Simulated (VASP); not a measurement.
# K2Pt (Fm-3m) in VASP: single point with LDA

Aim: the single point of K2Pt with LDA.

All numbers are computed with VASP 6.6.1; they aren't measurements. Logs are shortened: lines on timing, memory, paths and dates and some standing lists are left out, and cuts for length are marked.

**1. The cell of the first run**

The structure is cubic, space group Fm-3m (No. 225). The conventional cell has a = 7.563 Å, b = 7.563 Å, c = 7.563 Å, α = 90.00°, β = 90.00°, γ = 90.00°. Within 4.3 Å of K (site symmetry -43m) lie 4 Pt at 3.27 Å and 6 K at 3.78 Å. Pt (site symmetry m-3m) has 8 K at 3.27 Å within 4.3 Å.

**2. Single point, LDA**

The input, INCAR:

```
SYSTEM = K2Pt
PREC = Accurate
ENCUT = 520
EDIFF = 1E-6
ISMEAR = 0
SIGMA = 0.05
LREAL = .False.
LASPH = .True.
NELM = 60
ALGO = Normal
ISIF = 2
LWAVE = .False.
LCHARG = .False.
GGA = CA
NBANDS = 21
```

The input, KPOINTS:

```
regular mesh
0
Gamma
  6 6 6
  0 0 0
```

The input, POSCAR:

```
K2Pt
1.0
    0.0000000000      3.7814631400      3.7814631400
    3.7814631400      0.0000000000      3.7814631400
    3.7814631400      3.7814631400      0.0000000000
K Pt
2 1
Direct
    0.7500000000      0.7500000000      0.7500000000
    0.2500000000      0.2500000000      0.2500000000
    0.0000000000      0.0000000000      0.0000000000
```

Potentials or basis: VASP PAW LDA potentials, release 64 (K_sv, Pt).

Launch:

```sh
> cat potpaw_LDA.64/K_sv/POTCAR potpaw_LDA.64/Pt/POTCAR > POTCAR
> mpirun -np 1 vasp_std > vasp.out
```

OUTCAR:

```text
SYSTEM = K2Pt
   PREC = Accurate
   ENCUT = 520
   EDIFF = 1E-6
   ISMEAR = 0
   LREAL = .False.
   LASPH = .True.
   NELM = 60
   ISIF = 2
   GGA = CA

 ion  position               nearest neighbor table
   1  0.750  0.750  0.750-   3 3.27   3 3.27   3 3.27   3 3.27   2 3.78   2 3.78   2 3.78   2 3.78
                             2 3.78   2 3.78
   2  0.250  0.250  0.250-   3 3.27   3 3.27   3 3.27   3 3.27   1 3.78   1 3.78   1 3.78   1 3.78
                             1 3.78   1 3.78
   3  0.000  0.000  0.000-   1 3.27   2 3.27   1 3.27   1 3.27   1 3.27   2 3.27   2 3.27   2 3.27

  LATTYP: Found a face centered cubic cell.
 ALAT       =     7.5629262800

  Lattice vectors:

 A1 = (   0.0000000000,   3.7814631400,   3.7814631400)
 A2 = (   3.7814631400,   0.0000000000,   3.7814631400)
 A3 = (   3.7814631400,   3.7814631400,   0.0000000000)

Analysis of symmetry for initial positions (statically):
=====================================================================
 Subroutine PRICEL returns:
 Original cell was already a primitive cell.

 Routine SETGRP: Setting up the symmetry group for a
 face centered cubic supercell.

 Subroutine GETGRP returns: Found 48 space group operations
 (whereof 48 operations were pure point group operations)
 out of a pool of 48 trial point group operations.

The static configuration has the point symmetry O_h .

Analysis of symmetry for dynamics (positions and initial velocities):
=====================================================================
 Subroutine PRICEL returns:
 Original cell was already a primitive cell.

 Routine SETGRP: Setting up the symmetry group for a
 face centered cubic supercell.

 Subroutine GETGRP returns: Found 48 space group operations
 (whereof 48 operations were pure point group operations)
 out of a pool of 48 trial point group operations.

The dynamic configuration has the point symmetry O_h .

 Subroutine INISYM returns: Found 48 space group operations
 (whereof 48 operations are pure point group operations),
 and found     1 'primitive' translations

----------------------------------------------------------------------------------------

                                     Primitive cell

  volume of cell :     108.1458

  direct lattice vectors                    reciprocal lattice vectors
     0.000000000  3.781463140  3.781463140    -0.132223952  0.132223952  0.132223952
     3.781463140  0.000000000  3.781463140     0.132223952 -0.132223952  0.132223952
     3.781463140  3.781463140  0.000000000     0.132223952  0.132223952 -0.132223952

  length of vectors
     5.347796458  5.347796458  5.347796458     0.229018603  0.229018603  0.229018603

  position of ions in fractional coordinates (direct lattice)
     0.750000000  0.750000000  0.750000000
     0.250000000  0.250000000  0.250000000
     0.000000000  0.000000000  0.000000000

  ion indices of the primitive-cell ions
   primitive index   ion index
                 1           1
                 2           2
                 3           3

----------------------------------------------------------------------------------------

 KPOINTS: regular mesh

Automatic generation of k-mesh.
 Grid dimensions read from file:
 generate k-points for:    6    6    6

 Generating k-lattice:

  Cartesian coordinates                     Fractional coordinates (reciprocal lattice)
    -0.022037325  0.022037325  0.022037325     0.166666667  0.000000000  0.000000000
     0.022037325 -0.022037325  0.022037325     0.000000000  0.166666667  0.000000000
     0.022037325  0.022037325 -0.022037325     0.000000000  0.000000000  0.166666667

  Length of vectors
     0.038169767  0.038169767  0.038169767

  Shift w.r.t. Gamma in fractional coordinates (k-lattice)
     0.000000000  0.000000000  0.000000000

 Subroutine IBZKPT returns following result:
 ===========================================

 Found     16 irreducible k-points:

 Following reciprocal coordinates:
            Coordinates               Weight
  0.000000  0.000000  0.000000      1.000000
  0.166667  0.000000  0.000000      8.000000
  0.333333  0.000000  0.000000      8.000000
  0.500000  0.000000  0.000000      4.000000
  0.166667  0.166667  0.000000      6.000000
  0.333333  0.166667  0.000000     24.000000
[... 8 lines left out ...]
 -0.333333  0.333333  0.166667     24.000000
 -0.333333  0.500000  0.166667     12.000000
   k-points           NKPTS =     16   k-points in BZ     NKDIM =     16   number of bands    NBANDS=     21
   number of dos      NEDOS =    301   number of ions     NIONS =      3
   total plane-waves  NPLWV =  64000
   dimension x,y,z NGX =    40 NGY =   40 NGZ =   40
   dimension x,y,z NGXF=    80 NGYF=   80 NGZF=   80
   ions per type =               2   1
   NGX,Y,Z   is equivalent  to a cutoff of  12.43, 12.43, 12.43 a.u.
   NGXF,Y,Z  is equivalent  to a cutoff of  24.87, 24.87, 24.87 a.u.
 SYSTEM =  K2Pt
   PREC   = accura    normal or accurate (medium, high low for compatibility)
   ISTART =      0    job   : 0-new  1-cont  2-samecut
   ICHARG =      2    charge: 1-file 2-atom 10-const
   ISPIN  =      1    spin polarized calculation?
   LNONCOLLINEAR =      F non collinear calculations
   LSORBIT =      F    spin-orbit coupling
   LASPH  =      T    aspherical Exc in radial PAW
   ENCUT  =  520.0 eV  38.22 Ry    6.18 a.u.   9.94  9.94  9.94*2*pi/ulx,y,z
   NELM   =     60;   NELMIN=  2; NELMDL= -5     # of ELM steps
   EDIFF  = 0.1E-05   stopping-criterion for ELM
   LREAL  =      F    real-space projection
   EDIFFG = 0.1E-04   stopping-criterion for IOM
   NSW    =      0    number of steps for IOM
   IBRION =     -1    ionic relax: 0-MD 1-quasi-New 2-CG
   NFREE  =      0    steps in history (QN), initial steepest desc. (CG)
   ISIF   =      2    stress and relaxation
   ISYM   =      2    0-nonsym 1-usesym 2-fastsym
   POTIM  = 0.5000    time-step for ionic-motion
   TEBEG  =    0.0;   TEEND  =   0.0 temperature during run
   PSTRESS=    0.0 pullay stress
   NELECT =      28.0000    total number of electrons
   NUPDOWN=      -1.0000    fix difference up-down
   EMIN   =  10.00;   EMAX   =-10.00  energy-range for DOS
   EFERMI =   0.00;   METHOD = LEGACY
   ISMEAR =     0;   SIGMA  =   0.05  broadening in eV -4-tet -1-fermi 0-gaus
   EFERMI_NEDOS =   21; number of points for ismear=-14 and -15
   IALGO  =     38    algorithm
   IMIX   =      4    mixing-type and parameters
     AMIX     =   0.40;   BMIX     =  1.00
     AMIX_MAG =   1.60;   BMIX_MAG =  1.00
  volume/ion in A,a.u.               =      36.05       243.27
  Fermi-wavevector in a.u.,A,eV,Ry     =   1.043416  1.971771 14.812903  1.088718
  Thomas-Fermi vector in A             =   2.178125
   LORBIT       =      0    0 simple, 1 ext, 2 COOP (PROOUT), +10 PAW based schemes
   GGA     = CA    functional components
   LHFCALC =     F    Hartree Fock is set to
   AEXX    =    0.0000 exact exchange contribution
   IVDW    =     0    specifies the selected vdW correction
   LEPSILON=     F    determine dielectric tensor
   LRPA    =     F    only Hartree local field effects (RPA)
 non-spin polarized calculation
 Gauss-broadening in eV      SIGMA  =   0.05
  energy-cutoff  :      520.00
  volume of cell :      108.15
 maximum number of plane-waves:      2929
   NGX = 19   NGY = 19   NGZ = 19

 number of electron      28.0000005 magnetization

 Free energy of the ion-electron system (eV)
  ---------------------------------------------------
  ext. energy  EPLUGINS =         0.00000000
  ---------------------------------------------------
  free energy    TOTEN  =        -9.45378608 eV

  energy without entropy =       -9.45378608  energy(sigma->0) =       -9.45378608

 E-fermi :   0.2773     XC(G=0):  -8.0257

 val. band max:        0.0634005328   @ k =   0.5000   0.5000   0.0000
 cond. band min:       1.3807014895   @ k =   0.5000   0.0000   0.0000
 fundamental gap:      1.3173009567
 Fermi energy:         0.2772822040

 k-point     1 :       0.0000    0.0000    0.0000
  band No.  band energies     occupation
      1     -29.2671      2.00000
      2     -29.1966      2.00000
      3     -13.1124      2.00000
      4     -13.1124      2.00000
      5     -13.1124      2.00000
      6     -12.8805      2.00000
[... 13 lines left out ...]
     20       5.8713      0.00000
     21       8.9904      0.00000

 k-point     2 :       0.1667    0.0000    0.0000
  band No.  band energies     occupation
      1     -29.2621      2.00000
      2     -29.2012      2.00000
      3     -13.0999      2.00000
      4     -13.0980      2.00000
      5     -13.0980      2.00000
      6     -12.9062      2.00000
[... 13 lines left out ...]
     20       6.6037      0.00000
     21       7.9760      0.00000

 k-point     3 :       0.3333    0.0000    0.0000
  band No.  band energies     occupation
      1     -29.2488      2.00000
      2     -29.2137      2.00000
      3     -13.0679      2.00000
      4     -13.0578      2.00000
      5     -13.0578      2.00000
      6     -12.9638      2.00000
[... 13 lines left out ...]
     20       6.5981      0.00000
     21       7.0053      0.00000
[... 265 lines left out ...]
 k-point    15 :      -0.3333    0.3333    0.1667
  band No.  band energies     occupation
      1     -29.2309      2.00000
      2     -29.2308      2.00000
      3     -13.1665      2.00000
      4     -13.1508      2.00000
      5     -13.0064      2.00000
      6     -13.0042      2.00000
[... 13 lines left out ...]
     20       6.3885      0.00000
     21       6.6353      0.00000

 k-point    16 :      -0.3333    0.5000    0.1667
  band No.  band energies     occupation
      1     -29.2365      2.00000
      2     -29.2250      2.00000
      3     -13.2007      2.00000
      4     -13.1633      2.00000
      5     -13.0769      2.00000
      6     -12.9311      2.00000
[... 13 lines left out ...]
     20       6.2353      0.00000
     21       6.7545      0.00000

------------------------ aborting loop because EDIFF is reached ----------------------------------------

  FORCE on cell =-STRESS in cart. coord.  units (eV):
  Direction    XX          YY          ZZ          XY          YZ          ZX
  --------------------------------------------------------------------------------------
  -------------------------------------------------------------------------------------
  Total       -1.2179303     -1.2179303     -1.2179303     -0.0000000      0.0000000     -0.0000000
  in kB      -18.0436089    -18.0436089    -18.0436089     -0.0000000      0.0000000     -0.0000000
  external PRESSURE =     -18.0436089 kB  Pullay stress =       0.0000000 kB

 VOLUME and BASIS-vectors are now :
 -----------------------------------------------------------------------------
  energy-cutoff  :      520.00
  volume of cell :      108.15
      direct lattice vectors                 reciprocal lattice vectors
     0.000000000  3.781463140  3.781463140    -0.132223952  0.132223952  0.132223952
     3.781463140  0.000000000  3.781463140     0.132223952 -0.132223952  0.132223952
     3.781463140  3.781463140  0.000000000     0.132223952  0.132223952 -0.132223952

 POSITION                                       TOTAL-FORCE (eV/Angst)
 -----------------------------------------------------------------------------------
      5.67219      5.67219      5.67219        -0.000000     -0.000000     -0.000000
      1.89073      1.89073      1.89073         0.000000      0.000000      0.000000
      0.00000      0.00000      0.00000        -0.000000      0.000000      0.000000
 -----------------------------------------------------------------------------------
    total drift:                               -0.000000     -0.000000      0.000000

  FREE ENERGIE OF THE ION-ELECTRON SYSTEM (eV)
  ---------------------------------------------------
  free  energy   TOTEN  =        -9.4537860825 eV

  energy  without entropy=       -9.4537860825  energy(sigma->0) =       -9.45378608
```

Wall time 34 s (1 thread of Intel Xeon Platinum 8259CL at 2.50GHz (Skylake/Cascade Lake), shared host); peak memory 0.21 GiB.

What came out:

* Free energy: -9.4538 eV
* Pressure: -1.8 GPa
* Band gap on the k mesh: 1.32 eV (least direct gap 1.39 eV)

Caveat: spin-orbit coupling is left out, which moves the levels of the heavy elements. A k mesh can miss the band edges.
